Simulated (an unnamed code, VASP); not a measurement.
**One calculation of CeO2, two programs**

```xyz
3
Lattice="1.9316 1.1152 3.1555 -1.9316 1.1152 3.1555 0.0000 -2.2304 3.1555" Properties=species:S:1:pos:R:3 pbc="T T T"
Ce    0.0000    0.0000    0.1200
O     0.0000    0.0000    2.3666
O     0.0000    0.0000    7.1000
```

Alike in both runs: task single point; functional PBE; k mesh 10 × 10 × 10; occupations gaussian, width 0.05 eV; no spin polarisation.

```csv
,VASP,unnamed code
version,VASP 6.6.1,unnamed code
potentials or method,"VASP PAW PBE potentials, release 64 (Ce, O)","scalar-relativistic, plane waves, PAW"
plane-wave cutoff (eV),520,420
valence electrons in the cell,24,24
```

The unnamed code gave:

- gap on the k mesh at the Fermi level (eV): 1.94
- least direct gap on the mesh (eV): 1.99
- pressure (GPa): 1.0
- traceless stress, the component that is largest in VASP (GPa): 0.25
- rms of the force components (eV/Å): 0.310

Question: What did VASP give for the same quantities?

Answer: gap on the k mesh at the Fermi level (eV): 1.91; least direct gap on the mesh (eV): 1.96; pressure (GPa): 0.9; traceless stress, the component that is largest in VASP (GPa): 0.28; rms of the force components (eV/Å): 0.316.

Atom by atom the forces differ by 0.007 eV/Å (rms over components).

Neither program's run includes spin-orbit coupling.

How long it took:

|  | VASP | unnamed code |
| --- | --- | --- |
| wall time | not given | 6.1 s |
| run on | 1 core | 2 threads |
| processor | AMD EPYC 9R45 (Zen 5) | Arm Neoverse V2 |
| launch command | `mpirun -np 1 vasp_std > vasp.out` | `dft run input.yaml --threads 2 --pin off --max-ram 2662MiB --backend cpu --events-out ev --progress --plain --runs-dir out` |

Each time is that of a single run on a host shared with other jobs, which can slow it. A run may also have computed things that aren't shown. The unnamed code was a development build.
